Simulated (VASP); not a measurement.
Nd3Si2I:

```
Nd Si I
1.0
     3.19265    1.84328    4.99199
    -3.19265    1.84328    4.99199
     0.00000   -3.68655    4.99199
Nd Si I
3 2 1
Cartesian
  -1.5963 0.9216 2.4960
  1.5963 0.9216 2.4960
  0.0000 -1.8433 2.4960
  0.0000 0.0000 9.3811
  0.0000 0.0000 5.5949
  0.0000 0.0000 0.0000
```

The cell was generated, and may not be a known phase.

```yaml
Program: VASP 6.6.1
Task: relaxation of cell and atoms
Functional: PBE
Potentials_or_basis: VASP PAW PBE potentials, release 64 (Nd_3, Si, I), 4f in core
Cutoff: 500 eV
k_mesh: 3 × 3 × 3
Occupations: gaussian, width 0.15 eV
Spin: no spin polarisation
```

At the start: pressure -0.6 GPa; volume 29.38 Å³/atom.

**Question.** How do energy, volume and symmetry change on relaxing?

**Answer.** Over 20 steps the energy falls by 234.0 meV/atom and the volume is 30.05 Å³/atom (+2.3 %); space group R-3m (No. 166, to 0.1 Å) before and after.

Step by step:
| step | energy change (eV) | largest force (eV/Å) | pressure (GPa) | volume (Å³) |
| --- | --- | --- | --- | --- |
| 1 | 0.0000 | 0.3170 | -0.57 | 176.27 |
| 2 | -0.3607 | 0.3546 | 0.88 | 173.29 |
| 3 | -0.7402 | 0.7933 | 5.72 | 164.13 |
| 4 | -0.9482 | 0.7832 | 4.15 | 168.62 |
| 5 | -1.2499 | 0.7138 | 0.85 | 180.97 |
| 6 | -1.2866 | 0.6090 | -0.11 | 185.98 |
| 7 | -1.2880 | 0.5752 | -0.28 | 187.03 |
| 8 | -1.3031 | 0.5046 | -0.21 | 186.81 |
| 9 | -1.3311 | 0.1979 | 0.07 | 186.14 |
| 10 | -1.3327 | 0.0214 | 0.22 | 185.87 |
| 11 | -1.3330 | 0.0751 | 0.18 | 185.94 |
| 12 | -1.3430 | 0.0464 | -0.16 | 186.60 |
| 13 | -1.3528 | 0.0168 | -1.06 | 188.52 |
| 14 | -1.3573 | 0.0253 | -1.00 | 188.07 |
| 15 | -1.3697 | 0.0484 | -0.80 | 186.69 |
| 16 | -1.3890 | 0.0861 | -0.32 | 183.86 |
| 17 | -1.3944 | 0.1929 | 0.95 | 177.97 |
| 18 | -1.3999 | 0.1392 | 0.30 | 180.74 |
| 19 | -1.4002 | 0.1497 | 0.43 | 180.16 |
| 20 | -1.4043 | 0.0741 | 0.23 | 180.28 |

Final structure:
```
CELL_PARAMETERS angstrom
3.58325 2.06879 4.05322
-3.58325 2.06879 4.05322
0.00000 -4.13758 4.05322
ATOMIC_POSITIONS crystal
Nd 0.00000 0.50000 0.00000
Nd 0.50000 0.00000 0.00000
Nd 0.00000 0.00000 0.50000
Si 0.59963 0.59963 0.59963
Si 0.40037 0.40037 0.40037
I 0.00000 0.00000 0.00000
```

Caveat: the k points lie up to 0.38 Å⁻¹ apart in the final cell, too coarse for converged energies and pressures of a metal; the run has no spin polarisation; the relaxation stopped at a loose force limit of 0.08 eV/Å, so its end isn't a converged minimum.

The PBE cell relaxation behind this (6 atoms in its input) took 6.9 min of wall time on one MPI rank of AMD EPYC 9R45 (Zen 5). Launch command: `mpirun -np 1 vasp_std > vasp.out`. The host was shared with other jobs, which can slow a run.
